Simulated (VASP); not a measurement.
# AlN in VASP: single point with PBE+D3(BJ)

Aim: the single point of AlN with PBE+D3(BJ).

Program: VASP 6.6.1. These are calculated values, not measurements. Logs are shortened: lines on timing, memory, paths and dates and some standing lists are left out, and cuts for length are marked.

## Step 1: The cell of the first run

The cell holds a slab with vacuum, 4 atoms: a = 3.121 Å, b = 3.121 Å, c = 17.500 Å, α = 90.00°, β = 90.00°, γ = 120.00°.

## Step 2: Single point, PBE+D3(BJ) (layers slid over each other)

Input file INCAR:

```
SYSTEM = AlN
PREC = Accurate
ENCUT = 520
EDIFF = 1E-6
ISMEAR = 0
SIGMA = 0.05
LREAL = .False.
LASPH = .True.
NELM = 120
ALGO = Normal
ISIF = 2
LWAVE = .False.
LCHARG = .False.
LDIPOL = .True.
IDIPOL = 3
DIPOL = 0.5 0.5 0.374
GGA = PE
IVDW = 12
NBANDS = 16
GGA_COMPAT = .False.
NELMDL = -8
```

Input file KPOINTS:

```
regular mesh
0
Gamma
  9 9 1
  0 0 0
```

Input file POSCAR:

```
AlN
1.0
    3.1210849907      0.0000000000      0.0000000000
   -1.5605424954      2.7029388893      0.0000000000
    0.0000000000      0.0000000000     17.5000000000
Al N
2 2
Direct
    0.3333333333      0.6666666667      0.2571428571
    0.6666666667      0.8333333333      0.4914285714
    0.6666666667      0.3333333333      0.2571428571
    0.3333333333      1.1666666667      0.4914285714
```

Potentials or basis: VASP PAW PBE potentials, release 64 (Al, N).

Command:

```
> cat potpaw_PBE.64/Al/POTCAR potpaw_PBE.64/N/POTCAR > POTCAR
> mpirun -np 1 vasp_std > vasp.out
```

OUTCAR:

```text
SYSTEM = AlN
   PREC = Accurate
   ENCUT = 520
   EDIFF = 1E-6
   ISMEAR = 0
   LREAL = .False.
   LASPH = .True.
   NELM = 120
   ISIF = 2
   GGA = PE
   IVDW = 12
   NELMDL = -8
 IVDW          = 12

 ion  position               nearest neighbor table
   1  0.333  0.667  0.257-   3 1.80   3 1.80   3 1.80
   2  0.667  0.833  0.491-   4 1.80   4 1.80   4 1.80
   3  0.667  0.333  0.257-   1 1.80   1 1.80   1 1.80
   4  0.333  0.167  0.491-   2 1.80   2 1.80   2 1.80

  LATTYP: Found a hexagonal cell.
 ALAT       =     3.1210849907
 C/A-ratio  =     5.6070244970

  Lattice vectors:

 A1 = (   3.1210849907,   0.0000000000,   0.0000000000)
 A2 = (  -1.5605424954,   2.7029388893,   0.0000000000)
 A3 = (   0.0000000000,   0.0000000000,  17.5000000000)

Analysis of symmetry for initial positions (statically):
=====================================================================
 Subroutine PRICEL returns:
 Original cell was already a primitive cell.

 Routine SETGRP: Setting up the symmetry group for a
 hexagonal supercell.

 Subroutine GETGRP returns: Found  4 space group operations
 (whereof  2 operations were pure point group operations)
 out of a pool of 24 trial point group operations.

The static configuration has the point symmetry C_1h.
 The point group associated with its full space group is C_2h.

Analysis of symmetry for dynamics (positions and initial velocities):
=====================================================================
 Subroutine PRICEL returns:
 Original cell was already a primitive cell.

 Routine SETGRP: Setting up the symmetry group for a
 hexagonal supercell.

 Subroutine GETGRP returns: Found  4 space group operations
 (whereof  2 operations were pure point group operations)
 out of a pool of 24 trial point group operations.

The dynamic configuration has the point symmetry C_1h.
 The point group associated with its full space group is C_2h.

 Subroutine INISYM returns: Found  4 space group operations
 (whereof  2 operations are pure point group operations),
 and found     1 'primitive' translations

----------------------------------------------------------------------------------------

                                     Primitive cell

  volume of cell :     147.6318

  direct lattice vectors                    reciprocal lattice vectors
     3.121084991  0.000000000  0.000000000     0.320401400  0.184983834  0.000000000
    -1.560542495  2.702938889  0.000000000     0.000000000  0.369967669  0.000000000
     0.000000000  0.000000000 17.500000000     0.000000000  0.000000000  0.057142857
[... 98 lines left out ...]
   NELECT =      16.0000    total number of electrons
   NUPDOWN=      -1.0000    fix difference up-down
   EMIN   =  10.00;   EMAX   =-10.00  energy-range for DOS
   EFERMI =   0.00;   METHOD = LEGACY
   ISMEAR =     0;   SIGMA  =   0.05  broadening in eV -4-tet -1-fermi 0-gaus
   EFERMI_NEDOS =   21; number of points for ismear=-14 and -15
   IALGO  =     38    algorithm
   IMIX   =      4    mixing-type and parameters
     AMIX     =   0.40;   BMIX     =  1.00
     AMIX_MAG =   1.60;   BMIX_MAG =  1.00
  volume/ion in A,a.u.               =      36.91       249.07
  Fermi-wavevector in a.u.,A,eV,Ry     =   0.780527  1.474983  8.288984  0.609223
  Thomas-Fermi vector in A             =   1.883857
   LORBIT       =      0    0 simple, 1 ext, 2 COOP (PROOUT), +10 PAW based schemes
   GGA     = PE    functional components
   LHFCALC =     F    Hartree Fock is set to
   AEXX    =    0.0000 exact exchange contribution
   IVDW    =    12    specifies the selected vdW correction
   LEPSILON=     F    determine dielectric tensor
   LRPA    =     F    only Hartree local field effects (RPA)
 non-spin polarized calculation
 Gauss-broadening in eV      SIGMA  =   0.05
  energy-cutoff  :      520.00
  volume of cell :      147.63
 maximum number of plane-waves:      4006
   NGX = 11   NGY = 11   NGZ = 65

 dipolmoment           0.000000      0.000000      0.000125 electrons x Angstroem

 number of electron      15.9999998 magnetization

 dipolmoment           0.000000      0.000000     -0.000002 electrons x Angstroem

 Free energy of the ion-electron system (eV)
  ---------------------------------------------------
  ext. energy  EPLUGINS =         0.00000000
  ---------------------------------------------------
  free energy    TOTEN  =       -27.74312466 eV

  energy without entropy =      -27.74312466  energy(sigma->0) =      -27.74312466

 E-fermi :  -1.7449     XC(G=0):  -4.3088

 val. band max:       -2.0177277311   @ k =   0.3333   0.3333   0.0000
 cond. band min:       0.4209371667   @ k =   0.0000   0.0000   0.0000
 fundamental gap:      2.4386648977
 Fermi energy:        -1.7448540486

 k-point     1 :       0.0000    0.0000    0.0000
  band No.  band energies     occupation
      1     -15.8226      2.00000
      2     -15.7773      2.00000
      3      -4.7230      2.00000
      4      -4.0345      2.00000
      5      -2.8160      2.00000
      6      -2.8113      2.00000
[... 433 lines left out ...]
      3      -6.4298      2.00000
      4      -6.3530      2.00000
      5      -4.8929      2.00000
      6      -4.8487      2.00000
[... 8 lines left out ...]
     15       7.3598      0.00000
     16       7.6206      0.00000

 [... further k-points ...]

------------------------ aborting loop because EDIFF is reached ----------------------------------------

 vacuum level on the upper side and lower side of the slab       (xc-potential included)        -0.146        -0.149

 Edisp (eV)   -0.48532

 E8    (eV) :    -0.1937

  FORCE on cell =-STRESS in cart. coord.  units (eV):
  Direction    XX          YY          ZZ          XY          YZ          ZX
  --------------------------------------------------------------------------------------
  -------------------------------------------------------------------------------------
  Total      -0.09693    -0.16405    -0.33327     0.05813    -0.00948    -0.01643
  in kB      -1.05193    -1.78041    -3.61680     0.63088    -0.10292    -0.17827
  external pressure =       -2.15 kB  Pullay stress =        0.00 kB

 VOLUME and BASIS-vectors are now :
 -----------------------------------------------------------------------------
  energy-cutoff  :      520.00
  volume of cell :      147.63
      direct lattice vectors                 reciprocal lattice vectors
     3.121084991  0.000000000  0.000000000     0.320401400  0.184983834  0.000000000
    -1.560542495  2.702938889  0.000000000     0.000000000  0.369967669  0.000000000
     0.000000000  0.000000000 17.500000000     0.000000000  0.000000000  0.057142857

 POSITION                                       TOTAL-FORCE (eV/Angst)
 -----------------------------------------------------------------------------------
     -0.00000      1.80196      4.50000        -0.011791     -0.006807      0.085079
      0.78027      2.25245      8.60000         0.011791      0.006807     -0.085079
      1.56054      0.90098      4.50000         0.015824      0.009136     -0.011624
      0.78027      0.45049      8.60000        -0.015824     -0.009136      0.011624
 -----------------------------------------------------------------------------------
    total drift:                                0.000000      0.000000     -0.000051

  FREE ENERGIE OF THE ION-ELECTRON SYSTEM (eV)
  ---------------------------------------------------
  free  energy   TOTEN  =       -28.2284464163 eV

  energy  without entropy=      -28.2284464163  energy(sigma->0) =      -28.22844642

 vacuum level on the upper side and lower side of the slab         3.103         3.102
```

OSZICAR:

```text
N       E                     dE             d eps       ncg     rms          rms(c)
DAV:   1     0.966979520055E+02    0.96698E+02   -0.56771E+03   800   0.751E+02
DAV:   2    -0.193800036388E+02   -0.11608E+03   -0.10509E+03  1232   0.172E+02
DAV:   3    -0.350178236878E+02   -0.15638E+02   -0.15454E+02  1024   0.699E+01
[... 15 lines left out ...]
DAV:  19    -0.277430049894E+02   -0.31708E-03   -0.30321E-05   960   0.273E-02    0.106E-02
DAV:  20    -0.277430707191E+02   -0.65730E-04   -0.35231E-06   920   0.984E-03    0.184E-03
DAV:  21    -0.277431206891E+02   -0.49970E-04   -0.58259E-06   912   0.967E-03    0.207E-03
DAV:  22    -0.277431239571E+02   -0.32680E-05   -0.34753E-07   760   0.358E-03    0.421E-04
DAV:  23    -0.277431246559E+02   -0.69881E-06   -0.68122E-08   760   0.156E-03
   1 F= -.28228446E+02 E0= -.28228446E+02  d E =-.808919E-16
```

stdout:

```text
POSCAR found type information on POSCAR AlN
 POSCAR found :  2 types and       4 ions
 scaLAPACK will be used
 LDA part: xc-table for (Slater+PW92), standard interpolation
 POSCAR, INCAR and KPOINTS ok, starting setup
 FFT: planning ... GRIDC
 FFT: planning ... GRID_SOFT
 FFT: planning ... GRID
 WAVECAR not read
 entering main loop
```

Wall time 86 s (1 thread of Intel Xeon (Emerald Rapids), shared host); peak memory 0.29 GiB.

What came out:

```yaml
Free_energy: -28.2284 eV
Largest_force: 0.086 eV/Å
Band_gap_on_the_k_mesh: 2.44 eV (least direct gap 3.23 eV)
Dispersion_energy_per_atom: -0.121 eV
```

Forces on the atoms (eV/Å):
```
Al  -0.012 -0.007  0.085
Al   0.012  0.007 -0.085
N    0.016  0.009 -0.012
N   -0.016 -0.009  0.012
```

Caveat: the cell differs from its parent crystal (layers slid over each other).
